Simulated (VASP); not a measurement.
# P (Fd-3m) in VASP: notebook

The runs below take P through single point, with PBE.

Program: VASP 6.6.1. These are calculated values, not measurements. Logs are shortened: lines on timing, memory, paths and dates and some standing lists are left out, and cuts for length are marked.

## 1. The cell of the first run

Symmetry: Fd-3m, No. 227, cubic system. Conventional cell: a = 5.517 Å, b = 5.517 Å, c = 5.517 Å, α = 90.00°, β = 90.00°, γ = 90.00°. Within 3.2 Å of P (site symmetry -43m) lie 4 P at 2.39 Å.

This isn't the form of P at room conditions, which is orthorhombic.

## 2. Single point, PBE (20.99 Å³/atom)

INCAR reads:

```
SYSTEM = P
PREC = Accurate
ENCUT = 520
EDIFF = 1E-6
ISMEAR = -1
SIGMA = 0.08
LREAL = .FALSE.
LASPH = .TRUE.
NELM = 60
ALGO = Normal
ISIF = 2
LWAVE = .FALSE.
LCHARG = .FALSE.
GGA = PE
NBANDS = 12
```

KPOINTS reads:

```
Automatic mesh
0
G
  11 11 11
  0 0 0
```

POSCAR reads:

```
P
1.0
    0.0000000000      2.7582992042      2.7582992042
    2.7582992042      0.0000000000      2.7582992042
    2.7582992042      2.7582992042      0.0000000000
P
2
Direct
    0.0000000000      0.0000000000      0.0000000000
    0.2500000000      0.2500000000      0.2500000000
```

Potentials or basis: VASP PAW PBE potentials, release 64 (P).

Started as:

```
$ cat potpaw_PBE.64/P/POTCAR > POTCAR
$ mpirun -np 1 vasp_std > vasp.out
```

OUTCAR:

```text
SYSTEM = P
   PREC = Accurate
   ENCUT = 520
   EDIFF = 1E-6
   ISMEAR = -1
   LREAL = .FALSE.
   LASPH = .TRUE.
   NELM = 60
   ISIF = 2
   GGA = PE

 ion  position               nearest neighbor table
   1  0.000  0.000  0.000-   2 2.39   2 2.39   2 2.39   2 2.39
   2  0.250  0.250  0.250-   1 2.39   1 2.39   1 2.39   1 2.39

  LATTYP: Found a face centered cubic cell.
 ALAT       =     5.5165984084

  Lattice vectors:

 A1 = (   0.0000000000,   2.7582992042,   2.7582992042)
 A2 = (   2.7582992042,   0.0000000000,   2.7582992042)
 A3 = (   2.7582992042,   2.7582992042,   0.0000000000)

Analysis of symmetry for initial positions (statically):
=====================================================================
 Subroutine PRICEL returns:
 Original cell was already a primitive cell.

 Routine SETGRP: Setting up the symmetry group for a
 face centered cubic supercell.

 Subroutine GETGRP returns: Found 48 space group operations
 (whereof 24 operations were pure point group operations)
 out of a pool of 48 trial point group operations.

The static configuration has the point symmetry T_d .
 The point group associated with its full space group is O_h .

Analysis of symmetry for dynamics (positions and initial velocities):
=====================================================================
 Subroutine PRICEL returns:
 Original cell was already a primitive cell.

 Routine SETGRP: Setting up the symmetry group for a
 face centered cubic supercell.

 Subroutine GETGRP returns: Found 48 space group operations
 (whereof 24 operations were pure point group operations)
 out of a pool of 48 trial point group operations.

The dynamic configuration has the point symmetry T_d .
 The point group associated with its full space group is O_h .

 Subroutine INISYM returns: Found 48 space group operations
 (whereof 24 operations are pure point group operations),
 and found     1 'primitive' translations

----------------------------------------------------------------------------------------

                                     Primitive cell

  volume of cell :      41.9715

  direct lattice vectors                    reciprocal lattice vectors
     0.000000000  2.758299204  2.758299204    -0.181271125  0.181271125  0.181271125
     2.758299204  0.000000000  2.758299204     0.181271125 -0.181271125  0.181271125
     2.758299204  2.758299204  0.000000000     0.181271125  0.181271125 -0.181271125

  length of vectors
     3.900824144  3.900824144  3.900824144     0.313970799  0.313970799  0.313970799

  position of ions in fractional coordinates (direct lattice)
     0.000000000  0.000000000  0.000000000
     0.250000000  0.250000000  0.250000000

  ion indices of the primitive-cell ions
   primitive index   ion index
                 1           1
                 2           2

----------------------------------------------------------------------------------------

 KPOINTS: Automatic mesh

Automatic generation of k-mesh.
 Grid dimensions read from file:
 generate k-points for:   11   11   11

 Generating k-lattice:

  Cartesian coordinates                     Fractional coordinates (reciprocal lattice)
    -0.016479193  0.016479193  0.016479193     0.090909091  0.000000000  0.000000000
     0.016479193 -0.016479193  0.016479193     0.000000000  0.090909091  0.000000000
     0.016479193  0.016479193 -0.016479193     0.000000000  0.000000000  0.090909091

  Length of vectors
     0.028542800  0.028542800  0.028542800

  Shift w.r.t. Gamma in fractional coordinates (k-lattice)
     0.000000000  0.000000000  0.000000000

 Subroutine IBZKPT returns following result:
 ===========================================

 Found     56 irreducible k-points:

 Following reciprocal coordinates:
            Coordinates               Weight
  0.000000  0.000000  0.000000      1.000000
  0.090909  0.000000  0.000000      8.000000
  0.181818  0.000000  0.000000      8.000000
  0.272727  0.000000  0.000000      8.000000
  0.363636  0.000000  0.000000      8.000000
  0.454545  0.000000  0.000000      8.000000
[... 16 lines left out ...]
 -0.272727  0.181818  0.000000     24.000000
 -0.181818  0.181818  0.000000     12.000000
 [... further k-points ...]
   k-points           NKPTS =     56   k-points in BZ     NKDIM =     56   number of bands    NBANDS=     12
   number of dos      NEDOS =    301   number of ions     NIONS =      2
   total plane-waves  NPLWV =  27000
   dimension x,y,z NGX =    30 NGY =   30 NGZ =   30
   dimension x,y,z NGXF=    60 NGYF=   60 NGZF=   60
   ions per type =               2
   NGX,Y,Z   is equivalent  to a cutoff of  12.79, 12.79, 12.79 a.u.
   NGXF,Y,Z  is equivalent  to a cutoff of  25.57, 25.57, 25.57 a.u.
 SYSTEM =  P
   PREC   = accura    normal or accurate (medium, high low for compatibility)
   ISTART =      0    job   : 0-new  1-cont  2-samecut
   ICHARG =      2    charge: 1-file 2-atom 10-const
   ISPIN  =      1    spin polarized calculation?
   LNONCOLLINEAR =      F non collinear calculations
   LSORBIT =      F    spin-orbit coupling
   LASPH  =      T    aspherical Exc in radial PAW
   ENCUT  =  520.0 eV  38.22 Ry    6.18 a.u.   7.25  7.25  7.25*2*pi/ulx,y,z
   NELM   =     60;   NELMIN=  2; NELMDL= -5     # of ELM steps
   EDIFF  = 0.1E-05   stopping-criterion for ELM
   LREAL  =      F    real-space projection
   EDIFFG = 0.1E-04   stopping-criterion for IOM
   NSW    =      0    number of steps for IOM
   IBRION =     -1    ionic relax: 0-MD 1-quasi-New 2-CG
   NFREE  =      0    steps in history (QN), initial steepest desc. (CG)
   ISIF   =      2    stress and relaxation
   ISYM   =      2    0-nonsym 1-usesym 2-fastsym
   POTIM  = 0.5000    time-step for ionic-motion
   TEBEG  =    0.0;   TEEND  =   0.0 temperature during run
   PSTRESS=    0.0 pullay stress
   NELECT =      10.0000    total number of electrons
   NUPDOWN=      -1.0000    fix difference up-down
   EMIN   =  10.00;   EMAX   =-10.00  energy-range for DOS
   EFERMI =   0.00;   METHOD = LEGACY
   ISMEAR =    -1;   SIGMA  =   0.08  broadening in eV -4-tet -1-fermi 0-gaus
   EFERMI_NEDOS =   21; number of points for ismear=-14 and -15
   IALGO  =     38    algorithm
   IMIX   =      4    mixing-type and parameters
     AMIX     =   0.40;   BMIX     =  1.00
     AMIX_MAG =   1.60;   BMIX_MAG =  1.00
  volume/ion in A,a.u.               =      20.99       141.62
  Fermi-wavevector in a.u.,A,eV,Ry     =   1.014900  1.917884 14.014314  1.030023
  Thomas-Fermi vector in A             =   2.148155
   LORBIT       =      0    0 simple, 1 ext, 2 COOP (PROOUT), +10 PAW based schemes
   GGA     = PE    functional components
   LHFCALC =     F    Hartree Fock is set to
   AEXX    =    0.0000 exact exchange contribution
   IVDW    =     0    specifies the selected vdW correction
   LEPSILON=     F    determine dielectric tensor
   LRPA    =     F    only Hartree local field effects (RPA)
 non-spin polarized calculation
  energy-cutoff  :      520.00
  volume of cell :       41.97
 maximum number of plane-waves:      1143
 NGX is ok and might be reduce to    30
   NGX = 15   NGY = 15   NGZ = 15

 number of electron      10.0000000 magnetization

 Free energy of the ion-electron system (eV)
  ---------------------------------------------------
  ext. energy  EPLUGINS =         0.00000000
  ---------------------------------------------------
  free energy    TOTEN  =        -9.66571484 eV

  energy without entropy =       -9.64422310  energy(sigma->0) =       -9.65496897

 E-fermi :   5.6587     XC(G=0):  -9.4454

 val. band max:        5.6124510892   @ k =   0.2727   0.1818   0.0000
 cond. band min:       5.6731681643   @ k =   0.1818   0.0909   0.0000
 fundamental gap:      0.0607170750
 Fermi energy:         5.6586856582

 k-point     1 :       0.0000    0.0000    0.0000
  band No.  band energies     occupation
      1      -9.1162      2.00000
      2       2.1182      2.00000
      3       2.7301      2.00000
      4       2.7301      2.00000
      5       2.7301      2.00000
      6       5.8276      0.21591
      7       5.8276      0.21591
      8       5.8276      0.21591
      9      11.6801      0.00000
     10      12.5659      0.00000
     11      12.5659      0.00000
     12      15.8974      0.00000

 k-point     2 :       0.0909    0.0000    0.0000
  band No.  band energies     occupation
      1      -9.0240      2.00000
      2       0.9246      2.00000
      3       2.6076      2.00000
      4       2.6076      2.00000
      5       3.5409      2.00000
      6       6.0152      0.02293
      7       6.0152      0.02293
      8       6.0983      0.00818
      9      12.0486      0.00000
     10      12.3201      0.00000
     11      12.3201      0.00000
     12      15.5992      0.00000

 k-point     3 :       0.1818    0.0000    0.0000
  band No.  band energies     occupation
      1      -8.7530      2.00000
      2      -0.5735      2.00000
      3       2.3347      2.00000
      4       2.3347      2.00000
      5       3.8176      2.00000
      6       6.4344      0.00012
      7       6.4344      0.00012
      8       7.1001      0.00000
      9      12.0068      0.00000
     10      12.0068      0.00000
     11      12.8406      0.00000
     12      15.2612      0.00000

 k-point     4 :       0.2727    0.0000    0.0000
  band No.  band energies     occupation
      1      -8.3256      2.00000
      2      -1.9882      2.00000
      3       2.0525      2.00000
      4       2.0525      2.00000
      5       3.6634      2.00000
      6       6.8204      0.00000
      7       6.8204      0.00000
      8       8.5506      0.00000
      9      12.1150      0.00000
     10      12.1150      0.00000
     11      13.1460      0.00000
     12      15.8134      0.00000

 k-point     5 :       0.3636    0.0000    0.0000
  band No.  band energies     occupation
      1      -7.8043      2.00000
      2      -3.1927      2.00000
      3       1.8389      2.00000
      4       1.8389      2.00000
      5       3.4613      2.00000
      6       7.0196      0.00000
      7       7.0196      0.00000
      8      10.0655      0.00000
      9      12.8297      0.00000
     10      12.8297      0.00000
     11      13.0459      0.00000
     12      16.0435      0.00000
[... 228 lines left out ...]
      1      -6.9701      2.00000
      2      -4.2393      2.00000
      3       0.1947      2.00000
      4       1.3116      2.00000
      5       4.8553      1.99991
      6       7.2148      0.00000
      7       8.0977      0.00000
      8       9.9666      0.00000
      9      12.0562      0.00000
     10      13.6555      0.00000
     11      14.9958      0.00000
     12      15.7481      0.00000

 k-point    22 :      -0.3636    0.1818    0.0000
  band No.  band energies     occupation
      1      -7.1674      2.00000
      2      -3.9463      2.00000
      3       0.1211      2.00000
      4       1.5200      2.00000
      5       4.8803      1.99988
      6       7.4001      0.00000
      7       7.8148      0.00000
      8       9.9408      0.00000
      9      12.0772      0.00000
     10      12.2859      0.00000
     11      15.3614      0.00000
     12      16.1054      0.00000

 k-point    23 :      -0.2727    0.1818    0.0000
  band No.  band energies     occupation
      1      -7.6746      2.00000
      2      -3.1025      2.00000
      3       0.2851      2.00000
      4       1.8179      2.00000
      5       4.9404      1.99975
      6       7.3978      0.00000
      7       7.4403      0.00000
      8       8.8017      0.00000
      9      11.4259      0.00000
     10      13.3021      0.00000
     11      14.3999      0.00000
     12      16.4399      0.00000

 k-point    24 :      -0.1818    0.1818    0.0000
  band No.  band energies     occupation
      1      -8.1731      2.00000
      2      -2.1119      2.00000
      3       0.7489      2.00000
      4       2.1372      2.00000
      5       4.8523      1.99992
      6       6.8748      0.00000
      7       6.9988      0.00000
      8       8.2275      0.00000
      9      11.1721      0.00000
     10      13.1965      0.00000
     11      13.8517      0.00000
     12      16.3656      0.00000

 [... further k-points ...]

------------------------ aborting loop because EDIFF is reached ----------------------------------------

  FORCE on cell =-STRESS in cart. coord.  units (eV):
  Direction    XX          YY          ZZ          XY          YZ          ZX
  --------------------------------------------------------------------------------------
  -------------------------------------------------------------------------------------
  Total       -0.2394370     -0.2394370     -0.2394370      0.0000000      0.0000000     -0.0000000
  in kB       -9.1400303     -9.1400303     -9.1400303      0.0000000      0.0000000     -0.0000000
  external PRESSURE =      -9.1400303 kB  Pullay stress =       0.0000000 kB

 VOLUME and BASIS-vectors are now :
 -----------------------------------------------------------------------------
  energy-cutoff  :      520.00
  volume of cell :       41.97
      direct lattice vectors                 reciprocal lattice vectors
     0.000000000  2.758299204  2.758299204    -0.181271125  0.181271125  0.181271125
     2.758299204  0.000000000  2.758299204     0.181271125 -0.181271125  0.181271125
     2.758299204  2.758299204  0.000000000     0.181271125  0.181271125 -0.181271125

 POSITION                                       TOTAL-FORCE (eV/Angst)
 -----------------------------------------------------------------------------------
      0.00000      0.00000      0.00000         0.000000      0.000000      0.000000
      1.37915      1.37915      1.37915        -0.000000     -0.000000     -0.000000
 -----------------------------------------------------------------------------------
    total drift:                                0.000000     -0.000000      0.000000

  FREE ENERGIE OF THE ION-ELECTRON SYSTEM (eV)
  ---------------------------------------------------
  free  energy   TOTEN  =        -9.6657148447 eV

  energy  without entropy=       -9.6442231016  energy(sigma->0) =       -9.65496897
```

Wall time 19 s (1 thread of AMD EPYC 7R13 (Zen 3), shared host); peak memory 0.14 GiB.

What came out:

```
Free energy            : -9.6657 eV
Pressure               : -0.9 GPa
Band gap on the k mesh : zero (bands 5 and 6 overlap by 1.67 eV)
```

## 3. Single point, PBE (21.81 Å³/atom)

This run uses another cell than the first one, of 21.81 Å³/atom.

INCAR reads:

```
PREC = Accurate
ENCUT = 520
EDIFF = 1E-6
ISMEAR = -1
SIGMA = 0.08
LREAL = F
LASPH = T
NELM = 100
ALGO = Normal
ISIF = 2
LWAVE = F
LCHARG = F
GGA = PE
NBANDS = 12
```

KPOINTS reads:

```
Automatic mesh
0
Gamma
  11 11 11
```

POSCAR reads:

```
P
1.0
    0.0000000000      2.7938940876      2.7938940876
    2.7938940876      0.0000000000      2.7938940876
    2.7938940876      2.7938940876      0.0000000000
P
2
Direct
    0.0000000000      0.0000000000      0.0000000000
    0.2500000000      0.2500000000      0.2500000000
```

Potentials or basis: VASP PAW PBE potentials, release 64 (P).

Started as:

```
$ cat potpaw_PBE.64/P/POTCAR > POTCAR
$ mpirun -np 1 vasp_std > vasp.out
```

OUTCAR:

```text
PREC = Accurate
   ENCUT = 520
   EDIFF = 1E-6
   ISMEAR = -1
   LREAL = F
   LASPH = T
   NELM = 100
   ISIF = 2
   GGA = PE

 ion  position               nearest neighbor table
   1  0.000  0.000  0.000-   2 2.42   2 2.42   2 2.42   2 2.42
   2  0.250  0.250  0.250-   1 2.42   1 2.42   1 2.42   1 2.42

  LATTYP: Found a face centered cubic cell.
 ALAT       =     5.5877881752

  Lattice vectors:

[... 545 lines left out ...]
     12      15.8924      0.00000

 [... further k-points ...]

------------------------ aborting loop because EDIFF is reached ----------------------------------------

  FORCE on cell =-STRESS in cart. coord.  units (eV):
  Direction    XX          YY          ZZ          XY          YZ          ZX
  --------------------------------------------------------------------------------------
  -------------------------------------------------------------------------------------
  Total       -0.6523134     -0.6523134     -0.6523134     -0.0000000      0.0000000      0.0000000
  in kB      -23.9611174    -23.9611174    -23.9611174     -0.0000000      0.0000000      0.0000000
  external PRESSURE =     -23.9611174 kB  Pullay stress =       0.0000000 kB

 VOLUME and BASIS-vectors are now :
 -----------------------------------------------------------------------------
  energy-cutoff  :      520.00
  volume of cell :       43.62
      direct lattice vectors                 reciprocal lattice vectors
     0.000000000  2.793894088  2.793894088    -0.178961687  0.178961687  0.178961687
     2.793894088  0.000000000  2.793894088     0.178961687 -0.178961687  0.178961687
     2.793894088  2.793894088  0.000000000     0.178961687  0.178961687 -0.178961687

 POSITION                                       TOTAL-FORCE (eV/Angst)
 -----------------------------------------------------------------------------------
      0.00000      0.00000      0.00000        -0.000000     -0.000000     -0.000000
      1.39695      1.39695      1.39695         0.000000      0.000000      0.000000
 -----------------------------------------------------------------------------------
    total drift:                                0.000000     -0.000000     -0.000000

  FREE ENERGIE OF THE ION-ELECTRON SYSTEM (eV)
  ---------------------------------------------------
  free  energy   TOTEN  =        -9.6488100119 eV

  energy  without entropy=       -9.6272712893  energy(sigma->0) =       -9.63804065
```

OSZICAR:

```text
N       E                     dE             d eps       ncg     rms          rms(c)
DAV:   1     0.194695927444E+02    0.19470E+02   -0.41083E+03  1344   0.670E+02
DAV:   2    -0.853452219221E+01   -0.28004E+02   -0.26987E+02  1808   0.111E+02
DAV:   3    -0.968708898786E+01   -0.11526E+01   -0.11473E+01  1748   0.204E+01
DAV:   4    -0.969700817666E+01   -0.99192E-02   -0.99162E-02  1628   0.234E+00
DAV:   5    -0.969714895325E+01   -0.14078E-03   -0.14077E-03  1780   0.267E-01    0.671E+00
DAV:   6    -0.966573624672E+01    0.31413E-01   -0.10540E-02  1620   0.526E-01    0.400E+00
DAV:   7    -0.964874046538E+01    0.16996E-01   -0.21898E-02  1604   0.793E-01    0.762E-02
DAV:   8    -0.964879495549E+01   -0.54490E-04   -0.13612E-03  1580   0.219E-01    0.288E-02
DAV:   9    -0.964880542579E+01   -0.10470E-04   -0.30191E-05  1732   0.372E-02    0.171E-02
DAV:  10    -0.964881001728E+01   -0.45915E-05   -0.47498E-06  1572   0.130E-02    0.314E-03
DAV:  11    -0.964881001193E+01    0.53544E-08   -0.38688E-07  1100   0.384E-03
   1 F= -.96488100E+01 E0= -.96380407E+01  d E =-.215387E-01
```

Run time: 20 s. Hardware: 1 thread of AMD EPYC 7R13 (Zen 3), shared host; peak memory 0.14 GiB.

Results:

- Free energy: -9.6488 eV
- Pressure: -2.4 GPa
- Band gap on the k mesh: zero (bands 5 and 6 overlap by 1.55 eV)

Levels at points of the mesh, in eV from the Fermi level:
```csv
k point,band 2,band 3,band 4,band 5,band 6,band 7,band 8,band 9
"(0.00, 0.00, 0.00)",-3.81,-2.80,-2.80,-2.80,0.24,0.24,0.24,5.97
```

The gap in the log of VASP goes by the Fermi energy; the results here count the filled bands.